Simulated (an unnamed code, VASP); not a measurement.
SbBr2 in VASP and in the unnamed code

```
Sb Br
1.0
     6.45216    0.00000    0.00000
     0.00000    6.45216    0.00000
     0.00000    0.00000    6.45216
Sb Br
2 4
Direct
  0.00000 0.00000 0.00000
  0.50000 0.50000 0.50000
  0.25000 0.25000 0.25000
  0.25000 0.75000 0.75000
  0.75000 0.75000 0.25000
  0.75000 0.25000 0.75000
```

Alike in both runs: functional PBE; k mesh 4 × 4 × 4; occupations gaussian, width 0.1 eV; no spin polarisation.

The unnamed code relaxed the structure, and its values are those at the end. VASP's run is a single point on that final structure, the one shown.

```csv
,VASP,unnamed code
version,VASP 6.6.1,unnamed code
potentials or method,"VASP PAW PBE potentials, release 64 (Sb, Br)","scalar-relativistic, plane waves, PAW"
plane-wave cutoff (eV),520,420
valence electrons in the cell,38,58
```

|  | VASP | unnamed code | unnamed code less VASP |
| --- | --- | --- | --- |
| gap on the k mesh at the Fermi level (eV) | none | none | - |
| pressure (GPa) | 0.0 | 0.0 | +0.06 |

A gap of «none» marks a metal or a gap that the smearing closes. The functional is the same, so the differences come from potentials, cutoffs and numerics. VASP's potentials hold 38 valence electrons a cell and the unnamed code's 58, so a difference there can come from the potentials and not from the codes.

Neither program's run includes spin-orbit coupling.

Run times:

- unnamed code: 22 s of wall time on 1 thread of an Intel Xeon 6975P-C (Granite Rapids), started by `dft run input.yaml --threads 1 --pin off --max-ram 2560MiB --backend cpu --events-out ev --progress --plain --runs-dir out`.

Each run was timed once on a host shared with other jobs, which can slow it. The unnamed code's time covers its whole relaxation, of 7 steps. The unnamed code was a development build.
